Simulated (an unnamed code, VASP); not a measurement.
# MnRu: VASP beside the unnamed code

```
Mn Ru
1.0
     2.67671    0.00000    0.00000
    -1.33835    2.31810    0.00000
     0.00000    0.00000    4.14524
Mn Ru
1 1
Cartesian
  1.3384 0.7727 2.0726
  0.0000 1.5454 0.0000
```

Change from the starting cell: volume scaled by 1.06, no spin polarisation, LAPW.

Alike in both runs: task single point; functional PBEsol; k mesh 13 × 13 × 7; occupations fermi-dirac, width 0.05 eV; no spin polarisation.

```csv
,VASP,unnamed code
version,VASP 6.6.1,unnamed code
potentials or method,"VASP PAW PBE potentials, release 64 (Mn_pv, Ru_pv), cutoff 500 eV","all-electron LAPW, scalar-relativistic"
```

```csv
,VASP,unnamed code,unnamed code less VASP
pressure (GPa),-19.9,-19.9,+0.03
"traceless stress, the component that is largest in VASP (GPa)",0.36,0.42,+0.065
```

VASP's potentials were made for PBE, not for PBEsol. The unnamed code ran all-electron here, and VASP with PAW potentials.

Time and hardware:

- unnamed code: 36 s of wall time on 1 thread of an Arm Neoverse V1, started by `dft run input.yaml --threads 1 --pin off --max-ram 3072MiB --backend cpu --events-out ev --progress --plain --runs-dir out`.

Each run was timed once on a host shared with other jobs, which can slow it. A run may also have computed things that aren't shown. The unnamed code was a development build.
